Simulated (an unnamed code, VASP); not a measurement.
# Se: VASP beside the unnamed code

INCAR

```
SYSTEM = Se
  ALGO = All
  EDIFF = 1E-7
  EDIFFG = -0.01
  ENCUT = 500
  GGA = PE
  GGA_COMPAT = .FALSE.
  IBRION = 2
  ISEARCH = 1
  ISIF = 3
  ISMEAR = 0
  KPAR = 4
  LASPH = .TRUE.
  LCHARG = .FALSE.
  LREAL = .FALSE.
  LWAVE = .FALSE.
  NELM = 300
  NELMIN = 4
  NSW = 100
  PREC = Accurate
  SIGMA = 0.02
```

File KPOINTS:

```
k-points
0
G
  6 6 6
  0 0 0
```

File POSCAR:

```
Se
1.0
    4.2329583334      0.0000000000      0.0000000000
   -0.0140916450      4.9971237789      0.0000000000
   -0.2573490703     -0.5828253075      5.6982290328
Se
3
Direct
    0.9451991335      0.6404609947      0.6001251801
    0.9696489116      0.3525239391      0.9046265299
    0.6134675511      0.9965458588      0.7547964230
```

Input for the unnamed code:

```yaml
crystal:
  lattice:
    - [4.2329583334, 0.0, 0.0]
    - [-0.014091645, 4.9971237789, 0.0]
    - [-0.2573490703, -0.5828253075, 5.6982290328]
  atoms:
    - { symbol: Se, position: [0.9451991335, 0.6404609947, 0.6001251801] }
    - { symbol: Se, position: [0.9696489116, 0.3525239391, 0.9046265299] }
    - { symbol: Se, position: [0.6134675511, 0.9965458588, 0.754796423] }
basis:
  ecutwfc: 420
kpoints:
  mp_grid: { grid: [6, 6, 6] }
hamiltonian:
  xc: pbe
scf:
  occupations: { method: gaussian, width: 0.02 }
output:
  forces: true
  stress: true
  eigenvalues: true
relax:
  adjacent_minimum: "off"
  f_tol: 0.01
  max_steps: 80
  cell: { stress_tol: 0.05 }
```

Alike in both runs: task relaxation of cell and atoms; functional PBE; k mesh 6 × 6 × 6; occupations gaussian, width 0.02 eV; no spin polarisation.

|  | VASP | unnamed code |
| --- | --- | --- |
| version | VASP 6.6.1 | unnamed code |
| potentials or method | VASP PAW PBE potentials, release 64 (Se) | scalar-relativistic, plane waves, PAW |
| plane-wave cutoff (eV) | 500 | 420 |
| valence electrons in the cell | 18 | 48 |

VASP gave:

```
gap on the k mesh at the Fermi level, each at its own relaxed structure (eV)  : 1.40
relaxed volume (Å³/atom)                                                      : 36.54
relaxed length of the cell vector where the two differ most in proportion (Å) : 5.838
```

Task: What did the unnamed code give for the same quantities?

Result: gap on the k mesh at the Fermi level, each at its own relaxed structure (eV): 1.02; relaxed volume (Å³/atom): 29.76; relaxed length of the cell vector where the two differ most in proportion (Å): 4.502.

One of these differences is far larger than is usual between the two programs; its cause wasn't traced. VASP's potentials hold 18 valence electrons a cell and the unnamed code's 48, so a difference there can come from the potentials and not from the codes.
